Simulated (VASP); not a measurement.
Here is a VASP 6.6.1 calculation.

INCAR

```
  ALGO = Normal
  DIPOL = 0.5 0.5 0.311
  EDIFF = 1E-7
  ENCUT = 520
  GGA = PS
  IDIPOL = 3
  ISIF = 2
  ISMEAR = -1
  LASPH = True
  LCHARG = True
  LDIPOL = True
  LELF = True
  LREAL = False
  LVACPOTAV = True
  LVHAR = True
  LWAVE = False
  NBANDS = 18
  NELM = 80
  PREC = Accurate
  SIGMA = 0.02
```

Contents of KPOINTS:

```
k-points
0
Gamma
  12 12 1
```

Contents of POSCAR:

```
NiSeO
1.0
    3.0615058945      0.0000000000      0.0000000000
   -1.5307529472      2.6513418785      0.0000000000
    0.0000000000      0.0000000000     28.9177926664
Ni O Se
1 1 1
Direct
    0.0000000000      0.0000000000      0.3190323799
    0.3333333333      0.6666666667      0.3474931368
    0.6666666667      0.3333333333      0.2671557054
```

Potentials or basis: VASP PAW PBE potentials, release 64 (Ni, O, Se).

Launch:

```console
$ cat potpaw_PBE.64/Ni/POTCAR potpaw_PBE.64/O/POTCAR potpaw_PBE.64/Se/POTCAR > POTCAR
$ mpirun -np 1 vasp_std > vasp.out
```

Q: Predict the largest force.

A: 0.062 eV/Å.

Q: Predict the band gap on the k mesh.

A: Zero (bands 11 and 12 overlap by 0.45 eV).

Forces in eV/Å, atoms in the order of the input:
```
Ni   0.000  0.000  0.058
O    0.000  0.000  0.003
Se   0.000  0.000 -0.062
```

Caveat: the PAW data sets were made with another functional, which shifts forces and pressure a little; the run has no spin polarisation; semilocal functionals often make such compounds metallic where correlation or magnetic order opens a gap, which also shifts bond lengths. Spin polarisation is off, so any magnetic state and its effect on volume and gap are missing.

A run of the PBEsol single point behind this (3 atoms in its input) took 67 s of wall time on one MPI rank of Intel Xeon 6975P-C (Granite Rapids). The host was shared with other jobs, which can slow a run.
